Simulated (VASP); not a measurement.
Write the native input for VASP 6.6.1 that does the following.

```
Task                   : molecular dynamics
Functional             : PBE
Potentials or basis    : VASP PAW PBE potentials, release 64 (Ni, Nb_sv, Zr_sv)
Cutoff                 : 520 eV
k mesh                 : 1 × 1 × 1, shifted
Occupations            : fermi-dirac, width 0.262 eV
Spin                   : no spin polarisation
Dipole correction      : no
Further INCAR settings : LREAL = Auto; ALGO = Normal; EDIFF = 1e-05; ISYM = 0; IBRION = 0; POTIM = 3.0; NSW = 40
```

The structure of Zr3Nb6Ni11 lies in POSCAR:

```
Zr3Nb6Ni11
1.0
    6.8173460000     -0.1384310000     -0.2966090000
   -0.1384310000      6.6843640000     -0.0322140000
   -0.2966090000     -0.0322140000      6.7019700000
Ni Nb Zr
11 6 3
Direct
    0.7361406220      0.9541267766      0.2243350747
    0.3420638922      0.3901733162      0.5589159535
    0.5402385066      0.3261436754      0.8488094413
    0.8084258246      0.2717523499      0.4187092331
    0.6173864535      0.6638055058      0.0553591791
    0.7010545326      0.9937720435      0.8627395947
    0.7525987592      0.5996642946      0.3991586554
    0.5329903989      0.7111621327      0.6858256494
    0.4295550693      0.0501482819      0.4923625697
    0.0886908292      0.4872821215      0.4275416748
    0.4057611052      0.6979997771      0.3193473440
    0.8814938636      0.5318866567      0.7423441609
    0.8442128403      0.3032869598      0.0944442885
    0.3422652101      0.9942233796      0.0284236688
    0.9824206424      0.7613381748      0.1377152030
    0.2606473343      0.5558043630      0.8988052108
    0.5177036108      0.3007999766      0.2113959451
    0.1470332986      0.8110935824      0.5713681820
    0.1112517828      0.0847785862      0.3094550427
    0.0689719338      0.1621053814      0.7216754345
```

One way to write it, as run:

INCAR

```
ALGO = Normal ; EDIFF = 1E-5
ENCUT = 520 ; GGA = PE
IBRION = 0 ; ISIF = 2
ISMEAR = -1 ; ISYM = 0
LANGEVIN_GAMMA = 30 30 30 ; LASPH = True
LCHARG = True ; LREAL = Auto
LUSENCCL = False ; LWAVE = False
MDALGO = 3 ; NELM = 100
NELMIN = 4 ; NSW = 40
POTIM = 3.0 ; PREC = Accurate
RANDOM_SEED = 46378 0 0 ; SIGMA = 0.262
TEBEG = 3040.0 ; TEEND = 3040.0
```

KPOINTS

```
Automatic mesh
0
Gamma
  1 1 1
  0.25 0.25 0.25
```

Potentials or basis: VASP PAW PBE potentials, release 64 (Ni, Nb_sv, Zr_sv).

Command:

```bash
$ cat potpaw_PBE.64/Ni/POTCAR potpaw_PBE.64/Nb_sv/POTCAR potpaw_PBE.64/Zr_sv/POTCAR > POTCAR
$ mpirun -np 1 vasp_std > vasp.out
```

Wall time 21 min on 1 × NVIDIA H100 80GB with 1 thread of AMD EPYC 7R13 Processor (Zen 3), on a shared host, peak memory 1.4 GiB.
